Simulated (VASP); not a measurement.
# InP3 in VASP: single point with PBE

Aim: the single point of InP3 with PBE.

Everything below comes from runs of VASP 6.6.1. Logs are shortened: lines on timing, memory, paths and dates and some standing lists are left out, and cuts for length are marked.

**1. The cell of the first run**

The cell holds a slab with vacuum, 8 atoms: a = 5.164 Å, b = 5.205 Å, c = 17.795 Å, α = 90.00°, β = 90.00°, γ = 85.45°.

**2. Single point, PBE**

File POSCAR:

```
InP3
1.0
    5.1643130000      0.0000000000      0.0000000000
    0.4130720000      5.1883660000      0.0000000000
    0.0000000000      0.0000000000     17.7948580000
In P
2 6
Direct
    0.2847140000      0.2888320000      0.0827580000
    0.7888240000      0.7596070000      0.2164240000
    0.8200720000      0.7940740000      0.0688790000
    0.2793690000      0.8377480000      0.2447340000
    0.8519110000      0.3000140000      0.2432860000
    0.2523140000      0.2325350000      0.2242500000
    0.2025000000      0.7760380000      0.0610650000
    0.7794430000      0.2232010000      0.0630810000
```

File INCAR.step1:

```
PREC = Accurate
ENCUT = 520
EDIFF = 1E-6
ISMEAR = -1
SIGMA = 0.1
LREAL = False
LASPH = True
NELM = 100
ALGO = Fast
ISIF = 2
LWAVE = False
LCHARG = True
GGA = PE
NBANDS = 38
```

File KPOINTS.step1:

```
Automatic mesh
0
Gamma
  4 4 1
  0.5 0.5 0
```

File INCAR.step2:

```
PREC = Accurate
ENCUT = 520
EDIFF = 1E-6
ISMEAR = 0
SIGMA = 0.1
LREAL = False
LASPH = True
NELM = 100
ALGO = Fast
ISIF = 2
LWAVE = False
LCHARG = False
GGA = PE
LORBIT = 10
NEDOS = 1001
ICHARG = 11
```

File KPOINTS.step2:

```
Automatic mesh
0
Gamma
  6 6 1
```

Potentials or basis: VASP PAW PBE potentials, release 64 (In_d, P).

On the command line:

```
$ cat potpaw_PBE.64/In_d/POTCAR potpaw_PBE.64/P/POTCAR > POTCAR
$ cp INCAR.step1 INCAR
$ cp KPOINTS.step1 KPOINTS
$ mpirun -np 1 vasp_std > vasp.out
$ cp INCAR.step2 INCAR
$ cp KPOINTS.step2 KPOINTS
$ mpirun -np 1 vasp_std > vasp.out
```

OUTCAR:

```text
PREC = Accurate
   ENCUT = 520
   EDIFF = 1E-6
   ISMEAR = 0
   LREAL = False
   LASPH = True
   NELM = 100
   ISIF = 2
   GGA = PE
   LORBIT = 10
   ICHARG = 11

 ion  position               nearest neighbor table
   1  0.285  0.289  0.083-   6 2.54   7 2.57   8 2.57   8 2.68   7 2.76   3 3.43
   2  0.789  0.760  0.216-   5 2.44   3 2.64   4 2.65   4 2.68   5 2.90
   3  0.820  0.794  0.069-   7 1.97   8 2.23   2 2.64   1 3.43
   4  0.279  0.838  0.245-   6 2.08   2 2.65   2 2.68
   5  0.852  0.300  0.243-   6 2.10   2 2.44   2 2.90
   6  0.252  0.233  0.224-   4 2.08   5 2.10   1 2.54
   7  0.203  0.776  0.061-   3 1.97   1 2.57   1 2.76
   8  0.779  0.223  0.063-   3 2.23   1 2.57   1 2.68

  LATTYP: Found a simple monoclinic cell.
 ALAT       =     5.1643130000
 B/A-ratio  =     3.4457357639
 C/A-ratio  =     1.0078365503
 COS(beta)  =    -0.0793639175

  Lattice vectors:

 A1 = (   5.1643130000,   0.0000000000,   0.0000000000)
 A2 = (   0.0000000000,   0.0000000000,  17.7948580000)
 A3 = (  -0.4130720000,  -5.1883660000,   0.0000000000)

Analysis of symmetry for initial positions (statically):
=====================================================================
 Subroutine PRICEL returns:
 Original cell was already a primitive cell.

 Routine SETGRP: Setting up the symmetry group for a
 simple monoclinic supercell.

 Subroutine GETGRP returns: Found  1 space group operations
 (whereof  1 operations were pure point group operations)
 out of a pool of  4 trial point group operations.

The static configuration has the point symmetry C_1 .

Analysis of symmetry for dynamics (positions and initial velocities):
=====================================================================
 Subroutine PRICEL returns:
 Original cell was already a primitive cell.

 Routine SETGRP: Setting up the symmetry group for a
 simple monoclinic supercell.

 Subroutine GETGRP returns: Found  1 space group operations
 (whereof  1 operations were pure point group operations)
 out of a pool of  4 trial point group operations.

The dynamic configuration has the point symmetry C_1 .

 Subroutine INISYM returns: Found  1 space group operations
 (whereof  1 operations are pure point group operations),
 and found     1 'primitive' translations

----------------------------------------------------------------------------------------

                                     Primitive cell

  volume of cell :     476.8016

  direct lattice vectors                    reciprocal lattice vectors
     5.164313000  0.000000000  0.000000000     0.193636598 -0.015416387  0.000000000
     0.413072000  5.188366000  0.000000000     0.000000000  0.192738909  0.000000000
     0.000000000  0.000000000 17.794858000     0.000000000  0.000000000  0.056196009

  length of vectors
     5.164313000  5.204783399 17.794858000     0.194249317  0.192738909  0.056196009

  position of ions in fractional coordinates (direct lattice)
     0.284714000  0.288832000  0.082758000
     0.788824000  0.759607000  0.216424000
     0.820072000  0.794074000  0.068879000
     0.279369000  0.837748000  0.244734000
     0.851911000  0.300014000  0.243286000
     0.252314000  0.232535000  0.224250000
     0.202500000  0.776038000  0.061065000
     0.779443000  0.223201000  0.063081000

  ion indices of the primitive-cell ions
   primitive index   ion index
                 1           1
                 2           2
                 3           3
                 4           4
                 5           5
                 6           6
                 7           7
                 8           8

----------------------------------------------------------------------------------------

 KPOINTS: Automatic mesh

Automatic generation of k-mesh.
 Grid dimensions read from file:
 generate k-points for:    6    6    1

 Generating k-lattice:

  Cartesian coordinates                     Fractional coordinates (reciprocal lattice)
     0.032272766 -0.002569398  0.000000000     0.166666667  0.000000000  0.000000000
     0.000000000  0.032123151  0.000000000     0.000000000  0.166666667  0.000000000
     0.000000000  0.000000000  0.056196009     0.000000000  0.000000000  1.000000000

  Length of vectors
     0.032374886  0.032123151  0.056196009

  Shift w.r.t. Gamma in fractional coordinates (k-lattice)
     0.000000000  0.000000000  0.000000000

 Subroutine IBZKPT returns following result:
 ===========================================

 Found     20 irreducible k-points:

 Following reciprocal coordinates:
            Coordinates               Weight
  0.000000  0.000000  0.000000      1.000000
  0.166667  0.000000  0.000000      2.000000
  0.333333 -0.000000  0.000000      2.000000
  0.500000 -0.000000  0.000000      1.000000
  0.000000  0.166667  0.000000      2.000000
  0.166667  0.166667  0.000000      2.000000
[... 12 lines left out ...]
  0.333333  0.500000  0.000000      2.000000
  0.500000  0.500000  0.000000      1.000000
   k-points           NKPTS =     20   k-points in BZ     NKDIM =     20   number of bands    NBANDS=     33
   number of dos      NEDOS =   1001   number of ions     NIONS =      8
   total plane-waves  NPLWV = 224000
   dimension x,y,z NGX =    40 NGY =   40 NGZ =  140
   dimension x,y,z NGXF=    80 NGYF=   80 NGZF=  280
   ions per type =               2   6
   NGX,Y,Z   is equivalent  to a cutoff of  12.88, 12.78, 13.08 a.u.
   NGXF,Y,Z  is equivalent  to a cutoff of  25.75, 25.55, 26.16 a.u.
 SYSTEM =  unknown system
   PREC   = accura    normal or accurate (medium, high low for compatibility)
   ISTART =      0    job   : 0-new  1-cont  2-samecut
   ICHARG =     11    charge: 1-file 2-atom 10-const
   ISPIN  =      1    spin polarized calculation?
   LNONCOLLINEAR =      F non collinear calculations
   LSORBIT =      F    spin-orbit coupling
   LASPH  =      T    aspherical Exc in radial PAW
   ENCUT  =  520.0 eV  38.22 Ry    6.18 a.u.   9.60  9.68 33.09*2*pi/ulx,y,z
   NELM   =    100;   NELMIN=  2; NELMDL=  0     # of ELM steps
   EDIFF  = 0.1E-05   stopping-criterion for ELM
   LREAL  =      F    real-space projection
   EDIFFG = 0.1E-04   stopping-criterion for IOM
   NSW    =      0    number of steps for IOM
   IBRION =     -1    ionic relax: 0-MD 1-quasi-New 2-CG
   NFREE  =      0    steps in history (QN), initial steepest desc. (CG)
   ISIF   =      2    stress and relaxation
   ISYM   =      2    0-nonsym 1-usesym 2-fastsym
   POTIM  = 0.5000    time-step for ionic-motion
   TEBEG  =    0.0;   TEEND  =   0.0 temperature during run
   PSTRESS=    0.0 pullay stress
   NELECT =      56.0000    total number of electrons
   NUPDOWN=      -1.0000    fix difference up-down
   EMIN   =  10.00;   EMAX   =-10.00  energy-range for DOS
   EFERMI =   0.00;   METHOD = LEGACY
   ISMEAR =     0;   SIGMA  =   0.10  broadening in eV -4-tet -1-fermi 0-gaus
   EFERMI_NEDOS =   21; number of points for ismear=-14 and -15
   IALGO  =     68    algorithm
   IMIX   =      4    mixing-type and parameters
     AMIX     =   0.40;   BMIX     =  1.00
     AMIX_MAG =   1.60;   BMIX_MAG =  1.00
  volume/ion in A,a.u.               =      59.60       402.20
  Fermi-wavevector in a.u.,A,eV,Ry     =   0.801724  1.515039  8.745302  0.642762
  Thomas-Fermi vector in A             =   1.909266
   LORBIT       =     10    0 simple, 1 ext, 2 COOP (PROOUT), +10 PAW based schemes
   GGA     = PE    functional components
   LHFCALC =     F    Hartree Fock is set to
   AEXX    =    0.0000 exact exchange contribution
   IVDW    =     0    specifies the selected vdW correction
   LEPSILON=     F    determine dielectric tensor
   LRPA    =     F    only Hartree local field effects (RPA)
 non-spin polarized calculation
 RMM-DIIS sequential band-by-band and
 Gauss-broadening in eV      SIGMA  =   0.10
  energy-cutoff  :      520.00
  volume of cell :      476.80
 maximum number of plane-waves:     12860
 NGX is ok and might be reduce to    40

 number of electron      55.9999994 magnetization

 Free energy of the ion-electron system (eV)
  ---------------------------------------------------
  ext. energy  EPLUGINS =         0.00000000
  ---------------------------------------------------
  free energy    TOTEN  =       -34.16761692 eV

  energy without entropy =      -34.14701248  energy(sigma->0) =      -34.15731470

 E-fermi :  -0.8657     XC(G=0):  -4.1242

 val. band max:       -0.8942988781   @ k =   0.5000   0.3333   0.0000
 cond. band min:      -0.8330056516   @ k =   0.1667   0.0000   0.0000
 fundamental gap:      0.0612932265
 Fermi energy:        -0.8657105633

 k-point     1 :       0.0000    0.0000    0.0000
  band No.  band energies     occupation
      1     -15.7001      2.00000
      2     -15.5596      2.00000
      3     -15.5011      2.00000
      4     -15.4600      2.00000
      5     -15.3354      2.00000
      6     -15.3192      2.00000
[... 25 lines left out ...]
     32       0.9170      0.00000
     33       2.0718      0.00000

 k-point     2 :       0.1667    0.0000    0.0000
  band No.  band energies     occupation
      1     -15.6849      2.00000
      2     -15.5509      2.00000
      3     -15.4969      2.00000
      4     -15.4495      2.00000
      5     -15.3358      2.00000
      6     -15.3208      2.00000
[... 25 lines left out ...]
     32       0.8014      0.00000
     33       2.5221      0.00000
[... 610 lines left out ...]
     32       1.6745      0.00000
     33       2.5245      0.00000

 k-point    20 :       0.5000    0.5000    0.0000
  band No.  band energies     occupation
      1     -15.5700      2.00000
      2     -15.5030      2.00000
      3     -15.4547      2.00000
      4     -15.4073      2.00000
      5     -15.3516      2.00000
      6     -15.3328      2.00000
[... 25 lines left out ...]
     32       1.7634      0.00000
     33       2.0995      0.00000

------------------------ aborting loop because EDIFF is reached ----------------------------------------

  FORCE on cell =-STRESS in cart. coord.  units (eV):
  Direction    XX          YY          ZZ          XY          YZ          ZX
  --------------------------------------------------------------------------------------
  -------------------------------------------------------------------------------------
  Total        9.1435569      5.5001158      3.1426935     -2.3579329     -1.4442007     -0.6267206
  in kB       30.7247293     18.4818195     10.5602677     -7.9232678     -4.8528901     -2.1059443
  external PRESSURE =      19.9222722 kB  Pullay stress =       0.0000000 kB

 VOLUME and BASIS-vectors are now :
 -----------------------------------------------------------------------------
  energy-cutoff  :      520.00
  volume of cell :      476.80
      direct lattice vectors                 reciprocal lattice vectors
     5.164313000  0.000000000  0.000000000     0.193636598 -0.015416387  0.000000000
     0.413072000  5.188366000  0.000000000     0.000000000  0.192738909  0.000000000
     0.000000000  0.000000000 17.794858000     0.000000000  0.000000000  0.056196009

 POSITION                                       TOTAL-FORCE (eV/Angst)
 -----------------------------------------------------------------------------------
      1.58966      1.49857      1.47267         0.383084      0.053960     -0.759614
      4.38751      3.94112      3.85123        -0.673512      1.037098      0.392606
      4.56312      4.11995      1.22569        -2.372008      1.261117     -0.258589
      1.78880      4.34654      4.35501         0.697243     -0.571805      0.187238
      4.52346      1.55658      4.32924        -0.614164     -1.295086      0.237276
      1.39908      1.20648      3.99050         0.370547      0.531680      0.534778
      1.36633      4.02637      1.08664         2.653322     -0.291994     -0.270999
      4.11749      1.15805      1.12252        -0.444512     -0.724970     -0.062696
 -----------------------------------------------------------------------------------
    total drift:                               -0.006042      0.007105      0.002390

  FREE ENERGIE OF THE ION-ELECTRON SYSTEM (eV)
  ---------------------------------------------------
  free  energy   TOTEN  =       -34.1676169154 eV

  energy  without entropy=      -34.1470124844  energy(sigma->0) =      -34.15731470

 total charge

# of ion       s       p       d       tot
------------------------------------------
    1        0.872   0.695   9.900  11.467
    2        0.879   0.669   9.900  11.448
    3        1.081   1.440   0.000   2.521
    4        1.087   1.387   0.000   2.474
    5        1.091   1.394   0.000   2.484
    6        1.069   1.452   0.000   2.521
    7        1.086   1.433   0.000   2.519
    8        1.093   1.347   0.000   2.440
--------------------------------------------------
tot          8.258   9.816  19.800  37.875
```

Run time: 4.2 min. Hardware: 1 thread of Intel Xeon 6975P-C (Granite Rapids), shared host; peak memory 0.6 GiB.

What came out:

```
Valence electrons inside the program's atomic spheres : In 11.47, 11.45; P 2.52, 2.47, 2.48, 2.44 (each value once)
```

Caveat: spin-orbit coupling is left out, which moves the levels of the heavy elements.
